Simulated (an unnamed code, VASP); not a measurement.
**YCu2S2 in VASP and in the unnamed code**

Contents of INCAR:

```
  PREC = Accurate
  ENCUT = 600
  EDIFF = 1E-6
  ISMEAR = -1
  SIGMA = 0.024
  LREAL = False
  LASPH = True
  NELM = 120
  ALGO = Normal
  ISIF = 2
  LWAVE = False
  LCHARG = False
  GGA = PE
  NBANDS = 30
  GGA_COMPAT = False
```

Contents of KPOINTS:

```
Automatic mesh
0
Gamma
  3 3 1
```

POSCAR

```
YCu2S2
1.0
    3.9274043162      0.0000000000      0.0000000000
   -1.9637021581      3.4012319087      0.0000000000
    0.0000000000      0.0000000000      6.4141120000
Y Cu S
1 2 2
Direct
    0.0000000000      0.0000000000      0.0000000000
    0.6666666667      0.3333333333      0.6583610000
    0.3333333333      0.6666666667      0.3416390000
    0.6666666667      0.3333333333      0.2673940000
    0.3333333333      0.6666666667      0.7326060000
```

Input for the unnamed code:

```yaml
crystal:
  lattice:
    - [3.9274043162, 0.0, 0.0]
    - [-1.9637021581, 3.4012319087, 0.0]
    - [0.0, 0.0, 6.414112]
  atoms:
    - { symbol: "Y", position: [0.0, 0.0, 0.0] }
    - { symbol: Cu, position: [0.6666666667, 0.3333333333, 0.658361] }
    - { symbol: Cu, position: [0.3333333333, 0.6666666667, 0.341639] }
    - { symbol: S, position: [0.6666666667, 0.3333333333, 0.267394] }
    - { symbol: S, position: [0.3333333333, 0.6666666667, 0.732606] }
basis:
  ecutwfc: 420
kpoints:
  mp_grid: { grid: [3, 3, 1] }
hamiltonian:
  xc: pbe
scf:
  occupations: { method: fermi_dirac, width: 0.024 }
  algorithm: density_mixing
  max_iter: 74
output:
  forces: true
  stress: true
  eigenvalues: true
```

Alike in both runs: task single point; functional PBE; k mesh 3 × 3 × 1; occupations fermi-dirac, width 0.024 eV; no spin polarisation.

|  | VASP | unnamed code |
| --- | --- | --- |
| version | VASP 6.6.1 | unnamed code |
| potentials or method | VASP PAW PBE potentials, release 64 (Y_sv, Cu, S) | scalar-relativistic, plane waves, PAW |
| plane-wave cutoff (eV) | 600 | 420 |
| valence electrons in the cell | 45 | 61 |

|  | VASP | unnamed code | unnamed code less VASP |
| --- | --- | --- | --- |
| gap on the k mesh at the Fermi level (eV) | none | none | - |
| pressure (GPa) | 1.5 | 1.6 | +0.08 |
| traceless stress, the component that is largest in VASP (GPa) | -7.95 | -7.96 | -0.015 |
| rms of the force components (eV/Å) | 0.056 | 0.060 | +0.0046 |

Atom by atom the forces differ by 0.010 eV/Å (rms over components). A gap of «none» marks a metal or a gap that the smearing closes. VASP's potentials hold 45 valence electrons a cell and the unnamed code's 61, so a difference there can come from the potentials and not from the codes.

The k mesh is coarse, so the values compare programs but aren't converged.

Run times:

|  | VASP | unnamed code |
| --- | --- | --- |
| wall time | not given | 3.8 s |
| run on | 1 core | 1 thread |
| processor | Intel Xeon 8259CL | not recorded |
| launch command | `mpirun -np 1 vasp_std > vasp.out` | `dft run input.yaml --threads 1 --pin off --max-ram 1331MiB --backend cpu --events-out ev --progress --plain --runs-dir out` |

Each time is that of a single run on a shared host, so it is rough. A run may also have computed things that aren't shown. The unnamed code was a development build.
